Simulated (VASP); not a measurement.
A run of VASP 6.6.1 is set up as follows.

File INCAR:

```
ALGO = Normal
EDIFF = 1E-7
ENCUT = 520
GGA = PE
ISIF = 2
ISMEAR = 0
LASPH = True
LCHARG = False
LREAL = False
LWAVE = False
NBANDS = 35
NELM = 80
PREC = Accurate
SIGMA = 0.1
```

Contents of KPOINTS:

```
k-points
0
Gamma
  12 12 4
```

The input POSCAR:

```
Cd4Se
1.0
    4.1940485666      0.0000000000      0.0000000000
   -2.0970242833      3.6321526034      0.0000000000
    0.0000000000      0.0000000000      8.4790813827
Cd Se
4 1
Direct
    0.3333333333      0.6666666667      0.1877492831
    0.6666666667      0.3333333333      0.8122507169
    0.6666666667      0.3333333333      0.3982507351
    0.3333333333      0.6666666667      0.6017492649
    0.0000000000      0.0000000000      0.0000000000
```

Potentials or basis: VASP PAW PBE potentials, release 64 (Cd, Se).

Launch:

```console
$ cat potpaw_PBE.64/Cd/POTCAR potpaw_PBE.64/Se/POTCAR > POTCAR
$ mpirun -np 1 vasp_std > vasp.out
```

Question: Estimate the band gap on the k mesh.

Answer: Zero (bands 27 and 28 overlap by 2.87 eV).

Question: What does it give for the pressure?

Answer: 0.2 GPa.

The PBE single point behind this (5 atoms in its input) took 3.4 min of wall time on one MPI rank of Intel Xeon Platinum 8259CL (Skylake/Cascade Lake). The host was shared with other jobs.
